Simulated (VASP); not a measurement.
# Fe2O3 (R-3c) in VASP: single point with PBE

Aim: the single point of Fe2O3 with PBE.

Everything below comes from runs of VASP 6.6.1. Logs are shortened: lines on timing, memory, paths and dates and some standing lists are left out, and cuts for length are marked.

### Step 1. The cell of the first run

It takes space group R-3c (No. 167, trigonal). Conventional cell: a = 5.038 Å, b = 5.038 Å, c = 13.772 Å, α = 90.00°, β = 90.00°, γ = 120.00°. Within 2.6 Å of Fe (site symmetry 3) lie 6 O at 1.95 to 2.12 Å. Within 2.9 Å of O (site symmetry 2) lie 4 Fe at 1.95 to 2.12 Å and 8 O at 2.67 to 2.89 Å.

### Step 2. Single point, PBE, collinear spin, ferromagnetic start

INCAR reads:

```
SYSTEM = Fe2O3
  PREC = Accurate
  ENCUT = 700
  EDIFF = 1E-6
  ISMEAR = -1
  SIGMA = 0.05
  LREAL = .False.
  LASPH = .True.
  NELM = 200
  ALGO = Normal
  ISIF = 2
  LWAVE = .False.
  LCHARG = .True.
  ISPIN = 2
  MAGMOM = 4 4 4 4 0 0 0 0 0 0
  LORBIT = 11
  LMAXMIX = 4
  GGA = PE
  LELF = .True.
  LVHAR = .True.
  NBANDS = 65
  GGA_COMPAT = .False.
```

KPOINTS reads:

```
regular mesh
0
Gamma
  5 5 5
  0 0 0
```

POSCAR reads:

```
Fe2O3
1.0
    2.5190000000      1.4543453300      4.5906666700
   -2.5190000000      1.4543453300      4.5906666700
    0.0000000000     -2.9086906600      4.5906666700
Fe O
4 6
Direct
    0.3553000000      0.3553000000      0.3553000000
    0.1447000000      0.1447000000      0.1447000000
    0.6447000000      0.6447000000      0.6447000000
    0.8553000000      0.8553000000      0.8553000000
    0.5559000000      0.9441000000      0.2500000000
    0.2500000000      0.5559000000      0.9441000000
    0.9441000000      0.2500000000      0.5559000000
    0.4441000000      0.0559000000      0.7500000000
    0.7500000000      0.4441000000      0.0559000000
    0.0559000000      0.7500000000      0.4441000000
```

Potentials or basis: VASP PAW PBE potentials, release 64 (Fe_sv, O).

Started as:

```bash
$ cat potpaw_PBE.64/Fe_sv/POTCAR potpaw_PBE.64/O/POTCAR > POTCAR
$ mpirun -np 1 vasp_std > vasp.out
```

OUTCAR:

```text
SYSTEM = Fe2O3
   PREC = Accurate
   ENCUT = 700
   EDIFF = 1E-6
   ISMEAR = -1
   LREAL = .False.
   LASPH = .True.
   NELM = 200
   ISIF = 2
   ISPIN = 2
   LORBIT = 11
   GGA = PE

 ion  position               nearest neighbor table
   1  0.355  0.355  0.355-  10 1.95   8 1.95   9 1.95   5 2.12   6 2.12   7 2.12
   2  0.145  0.145  0.145-   9 1.95   8 1.95  10 1.95   5 2.12   7 2.12   6 2.12
   3  0.645  0.645  0.645-   7 1.95   5 1.95   6 1.95   8 2.12   9 2.12  10 2.12
   4  0.855  0.855  0.855-   6 1.95   5 1.95   7 1.95   8 2.12  10 2.12   9 2.12
   5  0.556  0.944  0.250-   3 1.95   4 1.95   1 2.12   2 2.12
   6  0.250  0.556  0.944-   4 1.95   3 1.95   1 2.12   2 2.12
   7  0.944  0.250  0.556-   3 1.95   4 1.95   2 2.12   1 2.12
   8  0.444  0.056  0.750-   1 1.95   2 1.95   3 2.12   4 2.12
   9  0.750  0.444  0.056-   2 1.95   1 1.95   3 2.12   4 2.12
  10  0.056  0.750  0.444-   1 1.95   2 1.95   4 2.12   3 2.12

  LATTYP: Found a trigonal (rhomboedric) cell.
 ALAT       =     5.4345838676
 COS(alpha) =     0.5703114898

  Lattice vectors:

 A1 = (   2.5190000000,   1.4543453300,   4.5906666700)
 A2 = (  -2.5190000000,   1.4543453300,   4.5906666700)
 A3 = (   0.0000000000,  -2.9086906600,   4.5906666700)

Analysis of symmetry for initial positions (statically):
=====================================================================
 Subroutine PRICEL returns:
 Original cell was already a primitive cell.

 Routine SETGRP: Setting up the symmetry group for a
 trigonal (rhombohedral) supercell.

 Subroutine GETGRP returns: Found 12 space group operations
 (whereof  6 operations were pure point group operations)
 out of a pool of 12 trial point group operations.

The static configuration has the point symmetry S_6 .
 The point group associated with its full space group is D_3d.

Analysis of symmetry for dynamics (positions and initial velocities):
=====================================================================
 Subroutine PRICEL returns:
 Original cell was already a primitive cell.

 Routine SETGRP: Setting up the symmetry group for a
 trigonal (rhombohedral) supercell.

 Subroutine GETGRP returns: Found 12 space group operations
 (whereof  6 operations were pure point group operations)
 out of a pool of 12 trial point group operations.

The dynamic configuration has the point symmetry S_6 .
 The point group associated with its full space group is D_3d.

Analysis of structural, dynamic, and magnetic symmetry:
=====================================================================
 Subroutine PRICEL returns:
 Original cell was already a primitive cell.

 Routine SETGRP: Setting up the symmetry group for a
 trigonal (rhombohedral) supercell.
[... 168 lines left out ...]
 Fermi energy:         7.2394522591

 spin component 1

 k-point     1 :       0.0000    0.0000    0.0000
  band No.  band energies     occupation
      1     -82.7938      1.00000
      2     -82.7911      1.00000
      3     -82.7896      1.00000
      4     -82.7875      1.00000
      5     -48.8415      1.00000
      6     -48.8346      1.00000
[... 1224 lines left out ...]
     61      13.8243      0.00000
     62      14.2303      0.00000
 Fermi energy:         7.2394522591

 spin component 2

 k-point     1 :       0.0000    0.0000    0.0000
  band No.  band energies     occupation
      1     -79.0455      1.00000
      2     -79.0424      1.00000
      3     -79.0406      1.00000
      4     -79.0381      1.00000
      5     -45.1818      1.00000
      6     -45.1818      1.00000
[... 1224 lines left out ...]
     61      14.4436      0.00000
     62      14.8375      0.00000
 [bands above 62 left out]

------------------------ aborting loop because EDIFF is reached ----------------------------------------

  FORCE on cell =-STRESS in cart. coord.  units (eV):
  Direction    XX          YY          ZZ          XY          YZ          ZX
  --------------------------------------------------------------------------------------
  -------------------------------------------------------------------------------------
  Total       -2.7765575     -2.7765575     -3.0568632     -0.0000000      0.0000000      0.0000000
  in kB      -44.0853745    -44.0853747    -48.5359867     -0.0000000      0.0000000      0.0000000
  external PRESSURE =     -45.5689120 kB  Pullay stress =       0.0000000 kB

 VOLUME and BASIS-vectors are now :
 -----------------------------------------------------------------------------
  energy-cutoff  :      700.00
  volume of cell :      100.91
      direct lattice vectors                 reciprocal lattice vectors
     2.519000000  1.454345330  4.590666670     0.198491465  0.114599101  0.072611095
    -2.519000000  1.454345330  4.590666670    -0.198491465  0.114599101  0.072611095
     0.000000000 -2.908690660  4.590666670     0.000000000 -0.229198201  0.072611095

 POSITION                                       TOTAL-FORCE (eV/Angst)
 -----------------------------------------------------------------------------------
      0.00000      0.00000      4.89319        -0.000000     -0.000000     -0.868805
      0.00000      0.00000      1.99281        -0.000000      0.000000      0.868805
      0.00000      0.00000      8.87881        -0.000000     -0.000000      0.868805
      0.00000      0.00000     11.77919        -0.000000      0.000000     -0.868805
     -0.97788      1.45435      8.03367         0.120529     -0.000000     -0.000000
     -0.77056     -1.57404      8.03367        -0.060265      0.104381     -0.000000
      1.74844      0.11969      8.03367        -0.060265     -0.104381     -0.000000
      0.97788     -1.45435      5.73833        -0.120529     -0.000000     -0.000000
      0.77056      1.57404      5.73833         0.060265     -0.104381     -0.000000
     -1.74844     -0.11969      5.73833         0.060265      0.104381     -0.000000
 -----------------------------------------------------------------------------------
    total drift:                               -0.000000      0.000000      0.000000

  FREE ENERGIE OF THE ION-ELECTRON SYSTEM (eV)
  ---------------------------------------------------
  free  energy   TOTEN  =       -74.3605322500 eV

  energy  without entropy=      -74.2598636305  energy(sigma->0) =      -74.31019794

 total charge

# of ion       s       p       d       tot
------------------------------------------
    1        2.132   6.029   5.367  13.529
    2        2.132   6.029   5.367  13.529
    3        2.132   6.029   5.367  13.529
    4        2.132   6.029   5.367  13.529
    5        1.567   3.416   0.000   4.983
    6        1.567   3.416   0.000   4.983
    7        1.567   3.416   0.000   4.983
    8        1.567   3.416   0.000   4.983
    9        1.567   3.416   0.000   4.983
   10        1.567   3.416   0.000   4.983
--------------------------------------------------
tot         17.932  44.616  21.469  84.017

 magnetization (x)

# of ion       s       p       d       tot
------------------------------------------
    1        0.015   0.014   3.064   3.093
    2        0.015   0.014   3.064   3.093
    3        0.015   0.014   3.064   3.093
    4        0.015   0.014   3.064   3.093
    5        0.021   0.141   0.000   0.162
    6        0.021   0.141   0.000   0.162
    7        0.021   0.141   0.000   0.162
    8        0.021   0.141   0.000   0.162
    9        0.021   0.141   0.000   0.162
   10        0.021   0.141   0.000   0.162
--------------------------------------------------
tot          0.186   0.905  12.254  13.346
```

Wall time 8.5 min (1 thread of Intel Xeon Platinum 8559C (Emerald Rapids), shared host); peak memory 0.54 GiB.

What came out:

```yaml
Free_energy: -74.3605 eV
Pressure: -4.6 GPa
Largest_force: 0.869 eV/Å
Net_moment: 14.25 μB per cell
Site_moments: Fe +3.09; O +0.16 μB
Valence_electrons_inside_the_program's_atomic_spheres: Fe 13.53; O 4.98
```

Forces in eV/Å, atoms in the order of the input:
```
Fe   0.000  0.000 -0.869
Fe   0.000  0.000  0.869
Fe   0.000  0.000  0.869
Fe   0.000  0.000 -0.869
O    0.121  0.000  0.000
O   -0.060  0.104  0.000
O   -0.060 -0.104  0.000
O   -0.121  0.000  0.000
O    0.060 -0.104  0.000
O    0.060  0.104  0.000
```

Caveat: the cell stands under tension; semilocal functionals often make such compounds metallic where correlation or magnetic order opens a gap, which also shifts bond lengths; the run started ferromagnetic, and an antiferromagnetic order may lie lower in energy. With open d or f shells a metallic result of PBE can be an artefact of self-interaction; +U or a hybrid may open a gap.
